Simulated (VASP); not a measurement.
# CaB6 (Pm-3m) in VASP: notebook, part 2 of 2

VASP 6.6.1. The steps go on from the part before.

**3. Relaxation of cell and atoms, PBEsol**

This run uses another cell than the first one, of 10.01 Å³/atom.

File INCAR:

```
SYSTEM = CaB6
PREC = Accurate
ENCUT = 500
EDIFF = 1E-7
ISMEAR = 0
SIGMA = 0.01
LREAL = .False.
LASPH = .True.
NELM = 120
ALGO = Normal
ISIF = 3
LWAVE = .False.
LCHARG = .False.
GGA = PS
IBRION = 2
NSW = 100
EDIFFG = -0.005
GGA_COMPAT = .False.
NELMIN = 4
```

File KPOINTS:

```
regular mesh
0
Gamma
  10 10 10
  0 0 0
```

File POSCAR:

```
CaB6
1.0
    4.1233247603      0.0000000000      0.0000000000
    0.0000000000      4.1233247603      0.0000000000
    0.0000000000      0.0000000000      4.1233247603
Ca B
1 6
Direct
    0.5000000000      0.5000000000      0.5000000000
    0.0000000000      0.0000000000      0.2986478463
    0.0000000000      0.0000000000      0.7013521537
    0.2986478463      0.0000000000      0.0000000000
    0.7013521537      0.0000000000      0.0000000000
    0.0000000000      0.2986478463      0.0000000000
    0.0000000000      0.7013521537      0.0000000000
```

Potentials or basis: VASP PAW PBE potentials, release 64 (Ca_sv, B).

The run is started by

```console
> cat potpaw_PBE.64/Ca_sv/POTCAR potpaw_PBE.64/B/POTCAR > POTCAR
> mpirun -np 1 vasp_std > vasp.out
```

OUTCAR:

```text
SYSTEM = CaB6
   PREC = Accurate
   ENCUT = 500
   EDIFF = 1E-7
   ISMEAR = 0
   LREAL = .False.
   LASPH = .True.
   NELM = 120
   ISIF = 3
   GGA = PS
   IBRION = 2
   NSW = 100
   EDIFFG = -0.005
   NELMIN = 4

 ion  position               nearest neighbor table
   1  0.500  0.500  0.500-
   2  0.000  0.000  0.299-   3 1.66   4 1.74   5 1.74   6 1.74   7 1.74
   3  0.000  0.000  0.701-   2 1.66   4 1.74   5 1.74   6 1.74   7 1.74
   4  0.299  0.000  0.000-   5 1.66   3 1.74   2 1.74   6 1.74   7 1.74
   5  0.701  0.000  0.000-   4 1.66   3 1.74   2 1.74   6 1.74   7 1.74
   6  0.000  0.299  0.000-   7 1.66   3 1.74   4 1.74   5 1.74   2 1.74
   7  0.000  0.701  0.000-   6 1.66   3 1.74   4 1.74   5 1.74   2 1.74

  LATTYP: Found a simple cubic cell.
 ALAT       =     4.1233247603

  Lattice vectors:

 A1 = (   4.1233247603,   0.0000000000,   0.0000000000)
 A2 = (   0.0000000000,   4.1233247603,   0.0000000000)
 A3 = (   0.0000000000,   0.0000000000,   4.1233247603)

Analysis of symmetry for initial positions (statically):
=====================================================================
 Subroutine PRICEL returns:
 Original cell was already a primitive cell.

 Routine SETGRP: Setting up the symmetry group for a
 simple cubic supercell.

 Subroutine GETGRP returns: Found 48 space group operations
 (whereof 48 operations were pure point group operations)
 out of a pool of 48 trial point group operations.

The static configuration has the point symmetry O_h .

Analysis of symmetry for dynamics (positions and initial velocities):
=====================================================================
 Subroutine PRICEL returns:
 Original cell was already a primitive cell.

 Routine SETGRP: Setting up the symmetry group for a
 simple cubic supercell.

 Subroutine GETGRP returns: Found 48 space group operations
 (whereof 48 operations were pure point group operations)
 out of a pool of 48 trial point group operations.

The dynamic configuration has the point symmetry O_h .

 Subroutine INISYM returns: Found 48 space group operations
 (whereof 48 operations are pure point group operations),
 and found     1 'primitive' translations

----------------------------------------------------------------------------------------

                                     Primitive cell

  volume of cell :      70.1040

  direct lattice vectors                    reciprocal lattice vectors
     4.123324760  0.000000000  0.000000000     0.242522735  0.000000000  0.000000000
     0.000000000  4.123324760  0.000000000     0.000000000  0.242522735  0.000000000
     0.000000000  0.000000000  4.123324760     0.000000000  0.000000000  0.242522735

  length of vectors
     4.123324760  4.123324760  4.123324760     0.242522735  0.242522735  0.242522735

  position of ions in fractional coordinates (direct lattice)
     0.500000000  0.500000000  0.500000000
     0.000000000  0.000000000  0.298647846
     0.000000000  0.000000000  0.701352154
     0.298647846  0.000000000  0.000000000
     0.701352154  0.000000000  0.000000000
     0.000000000  0.298647846  0.000000000
     0.000000000  0.701352154  0.000000000

[... 38 lines left out ...]
  0.000000  0.000000  0.000000      1.000000
  0.100000  0.000000  0.000000      6.000000
  0.200000  0.000000  0.000000      6.000000
  0.300000  0.000000  0.000000      6.000000
  0.400000  0.000000  0.000000      6.000000
  0.500000  0.000000  0.000000      3.000000
[... 16 lines left out ...]
  0.200000  0.100000  0.100000     24.000000
  0.300000  0.100000  0.100000     24.000000
 [... further k-points ...]
   k-points           NKPTS =     56   k-points in BZ     NKDIM =     56   number of bands    NBANDS=     18
   number of dos      NEDOS =    301   number of ions     NIONS =      7
   total plane-waves  NPLWV =  27000
   dimension x,y,z NGX =    30 NGY =   30 NGZ =   30
   dimension x,y,z NGXF=    60 NGYF=   60 NGZF=   60
   ions per type =               1   6
   NGX,Y,Z   is equivalent  to a cutoff of  12.10, 12.10, 12.10 a.u.
   NGXF,Y,Z  is equivalent  to a cutoff of  24.19, 24.19, 24.19 a.u.
 SYSTEM =  CaB6
   PREC   = accura    normal or accurate (medium, high low for compatibility)
   ISTART =      0    job   : 0-new  1-cont  2-samecut
   ICHARG =      2    charge: 1-file 2-atom 10-const
   ISPIN  =      1    spin polarized calculation?
   LNONCOLLINEAR =      F non collinear calculations
   LSORBIT =      F    spin-orbit coupling
   LASPH  =      T    aspherical Exc in radial PAW
   ENCUT  =  500.0 eV  36.75 Ry    6.06 a.u.   7.52  7.52  7.52*2*pi/ulx,y,z
   NELM   =    120;   NELMIN=  4; NELMDL= -5     # of ELM steps
   EDIFF  = 0.1E-06   stopping-criterion for ELM
   LREAL  =      F    real-space projection
   EDIFFG = -.5E-02   stopping-criterion for IOM
   NSW    =    100    number of steps for IOM
   IBRION =      2    ionic relax: 0-MD 1-quasi-New 2-CG
   NFREE  =      1    steps in history (QN), initial steepest desc. (CG)
   ISIF   =      3    stress and relaxation
   ISYM   =      2    0-nonsym 1-usesym 2-fastsym
   POTIM  = 0.5000    time-step for ionic-motion
   TEBEG  =    0.0;   TEEND  =   0.0 temperature during run
   PSTRESS=    0.0 pullay stress
   NELECT =      28.0000    total number of electrons
   NUPDOWN=      -1.0000    fix difference up-down
   EMIN   =  10.00;   EMAX   =-10.00  energy-range for DOS
   EFERMI =   0.00;   METHOD = LEGACY
   ISMEAR =     0;   SIGMA  =   0.01  broadening in eV -4-tet -1-fermi 0-gaus
   EFERMI_NEDOS =   21; number of points for ismear=-14 and -15
   IALGO  =     38    algorithm
   IMIX   =      4    mixing-type and parameters
     AMIX     =   0.40;   BMIX     =  1.00
     AMIX_MAG =   1.60;   BMIX_MAG =  1.00
  volume/ion in A,a.u.               =      10.01        67.58
  Fermi-wavevector in a.u.,A,eV,Ry     =   1.205628  2.278306 19.776595  1.453539
  Thomas-Fermi vector in A             =   2.341319
   LORBIT       =      0    0 simple, 1 ext, 2 COOP (PROOUT), +10 PAW based schemes
   GGA     = PS    functional components
   LHFCALC =     F    Hartree Fock is set to
   AEXX    =    0.0000 exact exchange contribution
   IVDW    =     0    specifies the selected vdW correction
   LEPSILON=     F    determine dielectric tensor
   LRPA    =     F    only Hartree local field effects (RPA)
 conjugate gradient relaxation of ions
 non-spin polarized calculation
 Gauss-broadening in eV      SIGMA  =   0.01
  energy-cutoff  :      500.00
  volume of cell :       70.10
 maximum number of plane-waves:      1806
   NGX = 15   NGY = 15   NGZ = 15

--------------------------------------- Ionic step        1  -------------------------------------------

 number of electron      28.0000004 magnetization

 Free energy of the ion-electron system (eV)
  ---------------------------------------------------
  ext. energy  EPLUGINS =         0.00000000
  ---------------------------------------------------
  free energy    TOTEN  =       -47.10361002 eV

  energy without entropy =      -47.10361002  energy(sigma->0) =      -47.10361002

------------------------ aborting loop because EDIFF is reached ----------------------------------------

  FORCE on cell =-STRESS in cart. coord.  units (eV):
  Direction    XX          YY          ZZ          XY          YZ          ZX
  --------------------------------------------------------------------------------------
  -------------------------------------------------------------------------------------
  Total        0.3033969      0.3033969      0.3033969      0.0000000      0.0000000     -0.0000000
  in kB        6.9339247      6.9339247      6.9339247      0.0000000      0.0000000     -0.0000000
  external PRESSURE =       6.9339247 kB  Pullay stress =       0.0000000 kB
[... 69 lines left out ...]
--------------------------------------- Ionic step        3  -------------------------------------------

 number of electron      28.0000004 magnetization

 Free energy of the ion-electron system (eV)
  ---------------------------------------------------
  ext. energy  EPLUGINS =         0.00000000
  ---------------------------------------------------
  free energy    TOTEN  =       -47.10432541 eV

  energy without entropy =      -47.10432511  energy(sigma->0) =      -47.10432526

 E-fermi :   4.6674     XC(G=0): -10.7549

 val. band max:        4.6440564517   @ k =   0.4000   0.0000   0.0000
 cond. band min:       4.6907020759   @ k =   0.4000   0.0000   0.0000
 fundamental gap:      0.0466456242
 Fermi energy:         4.6673792580

 k-point     1 :       0.0000    0.0000    0.0000
  band No.  band energies     occupation
      1     -36.2075      2.00000
      2     -17.2772      2.00000
      3     -17.2772      2.00000
      4     -17.2772      2.00000
      5      -9.8455      2.00000
      6      -2.3017      2.00000
[... 481 lines left out ...]
      5      -9.5466      2.00000
      6      -4.1688      2.00000
[... 10 lines left out ...]
     17       8.2309      0.00000
     18       8.6743      0.00000

 [... further k-points ...]
[... 5 lines left out ...]
  --------------------------------------------------------------------------------------
  -------------------------------------------------------------------------------------
  Total        0.0001310      0.0001310      0.0001310      0.0000000      0.0000000      0.0000000
  in kB        0.0029812      0.0029812      0.0029812      0.0000000      0.0000000      0.0000000
  external PRESSURE =       0.0029812 kB  Pullay stress =       0.0000000 kB
[... 22 lines left out ...]
  FREE ENERGIE OF THE ION-ELECTRON SYSTEM (eV)
  ---------------------------------------------------
  free  energy   TOTEN  =       -47.1043254072 eV

  energy  without entropy=      -47.1043251133  energy(sigma->0) =      -47.10432526

 reached required accuracy - stopping structural energy minimisation
```

Wall time 2.3 min (1 thread of Intel Xeon (Emerald Rapids), shared host); peak memory 0.21 GiB.

Results:

| Quantity | Value |
| --- | --- |
| Free energy | -47.1043 eV |
| Relaxed volume | 10.06 Å³/atom |
| Relaxed cell | a = 4.130 Å, b = 4.130 Å, c = 4.130 Å, α = 90.00°, β = 90.00°, γ = 90.00° |
| Space group after relaxing (to 0.1 Å) | Pm-3m (No. 221) |
| Energy gained by relaxing | 0.1 meV/atom |
| Ionic steps | 3 |
| Pressure after relaxing | 0.0 GPa |
| Band gap on the k mesh | 0.05 eV |

Step by step:
```tsv
step	energy change (eV)	largest force (eV/Å)	pressure (GPa)	volume (Å³)
1	0.0000	0.0153	0.69	70.10
2	-0.0006	0.0040	-0.25	70.54
3	-0.0007	0.0010	0.00	70.43
```

Final structure:
```xyz
7
Lattice="4.1296 0.0000 0.0000 0.0000 4.1296 0.0000 0.0000 0.0000 4.1296" Properties=species:S:1:pos:R:3 pbc="T T T"
Ca    2.0648    2.0648    2.0648
B     0.0000    4.1296    1.2328
B     0.0000    0.0000    2.8969
B     1.2328    4.1296    0.0000
B     2.8969    0.0000    4.1296
B     4.1296    1.2328    0.0000
B     0.0000    2.8969    0.0000
```

Caveat: the PAW data sets were made with another functional, which shifts forces and pressure a little. A k mesh can miss the band edges.

**4. Single point, PBEsol**

This run uses another cell than the first one, of 10.01 Å³/atom.

File INCAR:

```
  PREC = Accurate
  ENCUT = 500
  EDIFF = 1E-6
  ISMEAR = 0
  SIGMA = 0.1
  LREAL = False
  LASPH = True
  NELM = 120
  ALGO = Normal
  ISIF = 2
  LWAVE = False
  LCHARG = False
  GGA = PS
  NBANDS = 23
  GGA_COMPAT = False
```

File KPOINTS:

```
Automatic mesh
0
Gamma
  6 6 6
```

POSCAR is that of step 3.

Potentials or basis: VASP PAW PBE potentials, release 64 (Ca_sv, B).

The run is started by

```console
> cat potpaw_PBE.64/Ca_sv/POTCAR potpaw_PBE.64/B/POTCAR > POTCAR
> mpirun -np 1 vasp_std > vasp.out
```

OUTCAR:

```text
PREC = Accurate
   ENCUT = 500
   EDIFF = 1E-6
   ISMEAR = 0
   LREAL = False
   LASPH = True
   NELM = 120
   ISIF = 2
   GGA = PS

 ion  position               nearest neighbor table
   1  0.500  0.500  0.500-
   2  0.000  0.000  0.299-   3 1.66   4 1.74   5 1.74   6 1.74   7 1.74
   3  0.000  0.000  0.701-   2 1.66   4 1.74   5 1.74   6 1.74   7 1.74
   4  0.299  0.000  0.000-   5 1.66   3 1.74   2 1.74   6 1.74   7 1.74
   5  0.701  0.000  0.000-   4 1.66   3 1.74   2 1.74   6 1.74   7 1.74
   6  0.000  0.299  0.000-   7 1.66   3 1.74   4 1.74   5 1.74   2 1.74
   7  0.000  0.701  0.000-   6 1.66   3 1.74   4 1.74   5 1.74   2 1.74
[... 722 lines left out ...]
  Total        0.2902076      0.2902076      0.2902076     -0.0000000     -0.0000000      0.0000000
  in kB        6.6324915      6.6324915      6.6324915     -0.0000000     -0.0000000      0.0000000
  external PRESSURE =       6.6324915 kB  Pullay stress =       0.0000000 kB

 VOLUME and BASIS-vectors are now :
 -----------------------------------------------------------------------------
  energy-cutoff  :      500.00
  volume of cell :       70.10
      direct lattice vectors                 reciprocal lattice vectors
     4.123324760  0.000000000  0.000000000     0.242522735  0.000000000  0.000000000
     0.000000000  4.123324760  0.000000000     0.000000000  0.242522735  0.000000000
     0.000000000  0.000000000  4.123324760     0.000000000  0.000000000  0.242522735

 POSITION                                       TOTAL-FORCE (eV/Angst)
 -----------------------------------------------------------------------------------
      2.06166      2.06166      2.06166        -0.000000      0.000000     -0.000000
      0.00000      0.00000      1.23142        -0.000000      0.000000     -0.000657
      0.00000      0.00000      2.89190        -0.000000      0.000000      0.000657
      1.23142      0.00000      0.00000        -0.000657      0.000000     -0.000000
      2.89190      0.00000      0.00000         0.000657      0.000000     -0.000000
      0.00000      1.23142      0.00000        -0.000000     -0.000657     -0.000000
      0.00000      2.89190      0.00000        -0.000000      0.000657     -0.000000
 -----------------------------------------------------------------------------------
    total drift:                                0.000000      0.000000     -0.000000

  FREE ENERGIE OF THE ION-ELECTRON SYSTEM (eV)
  ---------------------------------------------------
  free  energy   TOTEN  =       -47.1048651677 eV

  energy  without entropy=      -47.1032935991  energy(sigma->0) =      -47.10407938
```

It took 30 s on 1 thread of Intel Xeon 8481C, shared host; peak memory 0.18 GiB.

What came out:

* Free energy: -47.1049 eV
* Pressure: 0.7 GPa
* Band gap on the k mesh: 0.12 eV (least direct gap 0.27 eV)

Caveat: the PAW data sets were made with another functional, which shifts forces and pressure a little.

**5. The runs side by side**

| task | cell | k mesh | smearing | gap on the mesh (eV) | pressure (GPa) |
| --- | --- | --- | --- | --- | --- |
| single point | a = 4.145 Å, 7 atoms, atomic positions A | 4 × 4 × 4 | gaussian 0.1 eV | 0.12 | 0.3 |
| relaxation of cell and atoms | relaxed from a = 4.123 Å, 7 atoms, atomic positions B | 10 × 10 × 10 | gaussian 0.01 eV | 0.05 | 0.0 |
| single point | a = 4.123 Å, 7 atoms, atomic positions B | 6 × 6 × 6 | gaussian 0.1 eV | 0.12 | 0.7 |

Alike in all rows: level PBEsol; potentials or basis VASP PAW PBE potentials, release 64 (Ca_sv, B); no spin polarisation; cutoff (eV) 500.

Caveats: the PAW data sets were made with another functional, which shifts forces and pressure a little.

Absolute energies hang on the potentials; compare differences alone.

**6. Against experiment**

Step 2. A measured gap of CaB6 is 1.15 eV (“Bulk Band Gaps in Divalent Hexaborides”, 2001, arxiv:cond-mat/0107429); the calculated 0.12 eV misses it by -1.03 eV. So large a miss can be the level of theory's own, or it may mean another phase, state or a wrong row. The value is that of PBEsol on a finite k mesh, which can miss the band edges, without temperature or zero-point motion. Semilocal functionals fall short of measured gaps as a rule.
